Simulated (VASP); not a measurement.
# B2H4CF6 in VASP: notebook, part 2 of 2

VASP 6.6.1. Earlier steps stand in the parts before.

**3. Single point, r2SCAN+D3(BJ)**

This run uses another cell than the first one, of 14.84 Å³/atom.

POSCAR

```
B2H4CF6
1.0
    8.3343650000      0.0000000000      0.0000000000
    0.0000000000      8.3343650000      0.0000000000
    0.0000000000      0.0000000000      8.3343650000
C H B F
3 12 6 18
Direct
    0.4781168091      0.4297267998      0.6376250620
    0.5979339758      0.0794541636      0.3560679188
    0.3680664334      0.2791214448      0.0094908250
    0.5011419586      0.5059653615      0.7557504381
    0.3801369390      0.4672101594      0.5910708254
    0.4598430714      0.3079178798      0.6990694552
    0.5856115013      0.4641145426      0.5579549252
    0.7012891804      0.1262723675      0.3074979318
    0.4846320026      0.1456019745      0.3314349684
    0.5989298525      0.0754346612      0.4765330052
    0.5535634688     -0.0330919032      0.2897881242
    0.4703537702      0.2082102236      0.0194615907
    0.3064660595      0.2407981892     -0.1070267501
    0.4573233834      0.3962269471      0.0041274890
    0.3064780580      0.2910959623      0.1265363348
    0.6817316016      0.8783032661      0.9743273783
    0.9832062791      0.5067332664      0.4437530634
    0.8139432338      0.9262613288      0.5905428908
    0.1149817653      0.9708958031      0.2534566221
    0.9853180176      0.3204683260      0.8221622163
    0.5601266563      0.5422608681      0.1994273109
    0.5573909950      0.7770238045      0.9931050536
    0.8399800105      0.8575698329      0.9695999635
    0.6503434875      1.0295805379      0.9485425704
    1.0847857035      0.5295784382      0.5511277704
    1.0379674996      0.4518040667      0.3067300268
    0.8304291929      0.4722255385      0.4575993492
    0.8341967264      1.0665119658      0.6483757311
    0.9082155629      0.8578098031      0.4859038451
    0.7140076059      0.8216582787      0.6473678559
    0.0753986656      0.8137512576      0.2136695477
    0.0467462128      1.0993519002      0.1869488557
    0.2320992661      1.0146543858      0.3466610834
    0.8712721365      0.4267991623      0.8534663409
    1.1139540925      0.3186685488      0.7270499912
    0.9989003361      0.1846691380      0.9031281927
    0.6469959019      0.4518520607      0.0979798701
    0.6308698983      0.6598823066      0.2613756417
    0.4059697409      0.5271787353      0.2125656844
```

INCAR.step1

```
SYSTEM = B2H4CF6
PREC = Accurate
ENCUT = 520
ISMEAR = -1
SIGMA = 0.05
LREAL = Auto
LASPH = .TRUE.
NELM = 60
NBANDS = 109
GGA = PE
ALGO = Normal
EDIFF = 1E-4
LWAVE = .TRUE.
LCHARG = .FALSE.
```

INCAR.step2

```
SYSTEM = B2H4CF6
PREC = Accurate
ENCUT = 520
EDIFF = 1E-7
ISMEAR = -1
SIGMA = 0.05
LREAL = Auto
LASPH = .TRUE.
NELM = 60
ALGO = Normal
ISIF = 2
LWAVE = .FALSE.
LCHARG = .TRUE.
METAGGA = R2SCAN
LMIXTAU = .TRUE.
IVDW = 12
VDW_S6 = 1.0
VDW_S8 = 0.78981345
VDW_A1 = 0.49484001
VDW_A2 = 5.73083694
LELF = .TRUE.
LVHAR = .TRUE.
NBANDS = 109
ISTART = 1
```

KPOINTS

```
Automatic mesh
0
G
  1 1 1
  0 0 0
```

Potentials or basis: VASP PAW PBE potentials, release 64 (C, H, B, F).

The run is started by

```
$ cat potpaw_PBE.64/C/POTCAR potpaw_PBE.64/H/POTCAR potpaw_PBE.64/B/POTCAR potpaw_PBE.64/F/POTCAR > POTCAR
$ cp INCAR.step1 INCAR
$ mpirun -np 1 vasp_gam > vasp.out
$ cp INCAR.step2 INCAR
$ mpirun -np 1 vasp_gam > vasp.out
```

Wall time 7.4 min (1 thread of Intel Xeon Platinum 8259CL at 2.50GHz (Skylake/Cascade Lake), shared host); peak memory 0.65 GiB.

It converged, with:

```
Free energy                : -240.2239 eV
Pressure                   : 1.9 GPa
Largest force              : 8.337 eV/Å
Band gap on the k mesh     : 5.98 eV
Dispersion energy per atom : -0.017 eV
```

Forces in eV/Å, atoms in the order of the input:
```
C    6.580 -0.814  5.054
C   -4.036 -1.620 -3.687
C    1.157  2.792 -0.959
H   -0.454 -0.873 -2.000
H   -5.599  2.002 -2.652
H    0.804  1.077 -1.598
H   -1.315 -1.347  1.055
H    1.711  1.091 -1.121
H    1.037  0.655 -0.045
H    0.118 -0.702  3.550
H    1.237  0.709  1.261
H    1.024 -2.009  0.542
H    0.384  0.908  1.852
H   -3.243 -2.291 -1.172
H   -0.282 -0.439 -1.057
B    0.217  0.410 -0.459
B   -1.109 -2.779 -2.958
B    0.200 -1.681 -0.090
B   -0.915 -0.704 -1.654
B    1.144 -1.367  0.980
B   -0.086 -1.722 -2.419
F    1.409  0.330 -0.227
F   -0.551 -1.691  0.387
F   -1.073  0.909 -0.076
F    1.578  2.215  2.668
F    0.792  0.406 -1.553
F   -1.191  0.845  1.180
F    0.200  1.721  0.333
F    1.441  0.420 -1.474
F   -1.836 -0.419  1.245
F    0.773  2.671  0.830
F   -0.769 -1.187  0.031
F    0.866 -1.036  1.070
F    0.956 -0.363 -0.888
F   -0.625  1.510 -0.904
F   -1.579 -0.308  1.011
F    0.088  0.088  0.917
F    1.759  2.606  2.199
F   -0.809 -0.011  0.827
```

Stress tensor (GPa, compression positive):
```
 2.60 -1.13  0.84
-1.13  0.10 -1.06
 0.84 -1.06  3.11
```

Levels at points of the mesh, in eV from the valence-band top:
```tsv
k point	band 82	band 83	band 84	band 85	band 86	band 87
(0.00, 0.00, 0.00)	-1.52	-0.87	0.00	5.98	7.16	7.33
```

Caveat: the k points lie up to 0.75 Å⁻¹ apart; the atoms stand as in a frame of molecular dynamics; the PAW data sets were made with another functional, which shifts forces and pressure a little.

**4. Single point, r2SCAN+D3(BJ)**

This run uses another cell than the first one, of 15.66 Å³/atom.

POSCAR

```
B2H4CF6
1.0
    8.4846670000      0.0000000000      0.0000000000
    0.0000000000      8.4846670000      0.0000000000
    0.0000000000      0.0000000000      8.4846670000
C H B F
3 12 6 18
Direct
    0.4657224615      0.4401587004      0.6436080520
    0.5853146623      0.0890665479      0.3479099415
    0.3703975654      0.2463502693      0.0151449668
    0.5843010692      0.4841439269      0.6642570651
    0.3627602592      0.4453563116      0.7351732248
    0.4876207870      0.3139074285      0.6421348062
    0.4201461295      0.4916280156      0.5295434694
    0.7097508954      0.1159739092      0.2976545809
    0.4899072645      0.1813270927      0.2703464968
    0.5756501699      0.1215722432      0.4667006967
    0.5642767123     -0.0240080135      0.3177496536
    0.4398286933      0.1449673865     -0.0327532006
    0.2587373199      0.2439341461     -0.0463895637
    0.4290327481      0.3691953968     -0.0055865481
    0.3572444269      0.2439812900      0.1521686119
    0.6772452001      0.8770409021      0.9774455497
    1.0069458236      0.4743851468      0.4526753967
    0.8333267528      0.9256815854      0.5907833507
    0.1239530084      0.9667321063      0.2642295803
    0.9735561808      0.3512571560      0.8378054201
    0.5718668747      0.5395615408      0.2052643905
    0.5746483627      0.7632945406      0.9893729477
    0.8322070860      0.8487899407      0.9620530776
    0.6335192648      1.0122141505      0.9436551841
    1.1084819239      0.5356014561      0.5489549560
    1.0454977196      0.4551740216      0.2953091736
    0.8420012241      0.4570008464      0.4674432126
    0.8230611761      1.0717332808      0.6474502771
    0.9215093533      0.8629095284      0.4731947642
    0.7169639068      0.8225190217      0.6408737078
    0.0817828207      0.8214229268      0.2236740699
    0.0269662911      1.0798302397      0.2180168061
    0.2435216373      0.9883475686      0.3427948321
    0.8718432910      0.4573897832      0.8360257391
    1.0958002241      0.3360886173      0.7195096755
    0.9697728856      0.2262905545      0.9281919962
    0.6535082638      0.4567651270      0.1097627049
    0.6475681367      0.6627956053      0.2755794659
    0.4136638480      0.5339396349      0.2140449354
```

INCAR.step1

```
  ALGO = Normal
  EDIFF = 1E-4
  ENCUT = 520
  GGA = PE
  ISMEAR = -1
  LASPH = True
  LCHARG = False
  LREAL = Auto
  LWAVE = True
  NBANDS = 109
  NELM = 80
  PREC = Accurate
  SIGMA = 0.05
```

INCAR.step2

```
  ALGO = Normal
  EDIFF = 1E-6
  ENCUT = 520
  ISIF = 2
  ISMEAR = -1
  ISTART = 1
  IVDW = 12
  LASPH = True
  LCHARG = False
  LMIXTAU = True
  LREAL = Auto
  LWAVE = False
  METAGGA = R2SCAN
  NBANDS = 109
  NELM = 80
  PREC = Accurate
  SIGMA = 0.05
  VDW_A1 = 0.49484001
  VDW_A2 = 5.73083694
  VDW_S6 = 1.0
  VDW_S8 = 0.78981345
```

KPOINTS

```
k-points
0
Gamma
  1 1 1
```

The run is started by

```
$ cat potpaw_PBE.64/C/POTCAR potpaw_PBE.64/H/POTCAR potpaw_PBE.64/B/POTCAR potpaw_PBE.64/F/POTCAR > POTCAR
$ cp INCAR.step1 INCAR
$ mpirun -np 1 vasp_gam > vasp.out
$ cp INCAR.step2 INCAR
$ mpirun -np 1 vasp_gam > vasp.out
```

Run time: 6.1 min. Hardware: 1 thread of Intel Xeon Platinum 8259CL at 2.50GHz (Skylake/Cascade Lake), shared host; peak memory 0.64 GiB.

It converged, with:

- Free energy: -241.1701 eV
- Pressure: -1.1 GPa
- Largest force: 6.660 eV/Å
- Band gap on the k mesh: 6.43 eV
- Dispersion energy per atom: -0.016 eV

Forces in eV/Å, atoms in the order of the input:
```
C   -1.821 -0.243  0.144
C    0.566  5.562 -3.619
C    1.004  1.361  1.026
H   -0.377  0.784  0.755
H    2.136  0.731 -1.087
H   -0.276 -0.347 -0.772
H    0.437 -0.844  0.929
H   -1.591 -0.006  0.856
H    2.622 -2.576  2.093
H   -0.080  0.036  1.378
H   -1.105 -3.187 -0.430
H   -0.380  1.158  0.706
H   -0.360  0.127  0.264
H   -0.820 -2.293 -0.155
H   -0.243 -0.308 -2.293
B    2.582 -3.105 -0.953
B   -2.595  0.463 -3.716
B   -2.467 -1.781 -0.400
B   -4.408 -1.455 -2.693
B    3.886 -3.482 -2.438
B   -0.956  3.080  0.776
F   -0.488 -0.809  0.511
F   -0.438 -0.406  0.663
F   -1.343  4.104 -0.467
F   -0.414  0.554 -0.294
F    0.130 -0.168  2.190
F    2.939  0.077  0.988
F    1.026 -0.946 -0.674
F   -0.240  1.499  1.559
F    1.582  1.321 -0.214
F    0.287 -0.195 -0.267
F    0.146  0.454  0.151
F    3.995  1.061  2.666
F   -1.586  2.337 -0.058
F   -2.387  0.090  2.602
F   -0.256  0.124  0.590
F    0.791 -1.468 -0.720
F   -0.748 -1.119  0.053
F    1.247 -0.187  0.344
```

Stress tensor (GPa, compression positive):
```
-2.58 -0.45  1.74
-0.45  1.10 -0.13
 1.74 -0.13 -1.68
```

Levels at points of the mesh, in eV from the valence-band top:
| k point | band 80 | band 81 | band 82 | band 83 | band 84 | band 85 | band 86 | band 87 | band 88 | band 89 |
| --- | --- | --- | --- | --- | --- | --- | --- | --- | --- | --- |
| (0.00, 0.00, 0.00) | -1.39 | -1.18 | -0.87 | -0.26 | 0.00 | 6.43 | 7.22 | 7.52 | 7.85 | 8.01 |

Caveat: the k points lie up to 0.74 Å⁻¹ apart; the atoms stand as in a frame of molecular dynamics; the PAW data sets were made with another functional, which shifts forces and pressure a little.

**5. The runs side by side**

| cell | gap on the mesh (eV) | pressure (GPa) | largest force (eV/Å) |
| --- | --- | --- | --- |
| a = 8.123 Å, 39 atoms, atomic positions A | 6.11 | -0.2 | 5.89 |
| a = 8.334 Å, 39 atoms, atomic positions B | 5.98 | 1.9 | 8.34 |
| a = 8.485 Å, 39 atoms, atomic positions C | 6.43 | -1.1 | 6.66 |

Alike in all rows: task single point; level r2SCAN+D3(BJ); potentials or basis VASP PAW PBE potentials, release 64 (C, H, B, F); no spin polarisation; k mesh 1 × 1 × 1; cutoff (eV) 520; smearing fermi-dirac 0.05 eV.

Caveats: all runs use coarse meshes; the atoms stand as in a frame of molecular dynamics; the PAW data sets were made with another functional, which shifts forces and pressure a little.

Absolute energies hang on the potentials; compare differences alone.
